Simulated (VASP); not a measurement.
# TePb4Se3: single point with PBE

The system is TePb4Se3.

```
Te Pb Se
1.0
    -3.16596    3.16596    6.30037
     3.16596   -3.16596    6.30037
     3.16596    3.16596   -6.30037
Te Pb Se
1 4 3
Cartesian
  0.0000 0.0000 6.3004
  3.1660 0.0000 0.0000
  0.0000 0.0000 9.5572
  0.0000 3.1660 0.0000
  0.0000 0.0000 3.0435
  0.0000 3.1660 3.1502
  3.1660 0.0000 3.1502
  0.0000 0.0000 0.0000
```

```
Program             : VASP 6.6.1
Task                : single point
Functional          : PBE
Potentials or basis : VASP PAW PBE potentials, release 64 (Te, Pb_d, Se)
Cutoff              : 520 eV
k mesh              : 4 × 4 × 4
Occupations         : gaussian, width 0.1 eV
Spin                : no spin polarisation
```

```json
{
 "Pressure": "-0.1 GPa",
 "Largest force": "0.015 eV/Å",
 "Band gap on the k mesh": "0.30 eV"
}
```

Forces on the atoms (eV/Å):
```
Te   0.000  0.000  0.000
Pb   0.000  0.000  0.000
Pb   0.000  0.000 -0.015
Pb   0.000  0.000  0.000
Pb   0.000  0.000  0.015
Se   0.000  0.000  0.000
Se   0.000  0.000  0.000
Se   0.000  0.000  0.000
```

Stress tensor (GPa, compression positive):
```
-0.08  0.00  0.00
 0.00 -0.08  0.00
 0.00  0.00 -0.21
```

Levels at points of the mesh, in eV from the valence-band top:
```csv
k point,band 36,band 37,band 38,band 39,band 40,band 41,band 42,band 43,band 44,band 45
"(0.00, 0.00, 0.00)",-1.63,-1.54,-1.54,-0.70,-0.46,1.79,1.88,3.73,4.28,4.28
"(0.50, 0.00, 0.00)",-1.54,-1.22,-1.05,-0.80,-0.53,1.59,1.65,1.95,2.01,3.00
"(0.50, 0.50, 0.00)",-1.13,-0.78,-0.55,-0.11,0.00,0.30,0.51,1.45,1.48,1.49
"(0.50, 0.50, 0.50)",-2.29,-2.20,-2.20,-1.44,-1.38,2.31,2.41,3.69,3.69,4.38
```

Run time: 3.1 min on 1 thread of Intel(R) Xeon(R) 6975P-C (Granite Rapids), with other jobs on the host, peak memory 0.55 GiB.

Caveat: spin-orbit coupling is left out, which moves the levels of the heavy elements. A k mesh can miss the band edges.
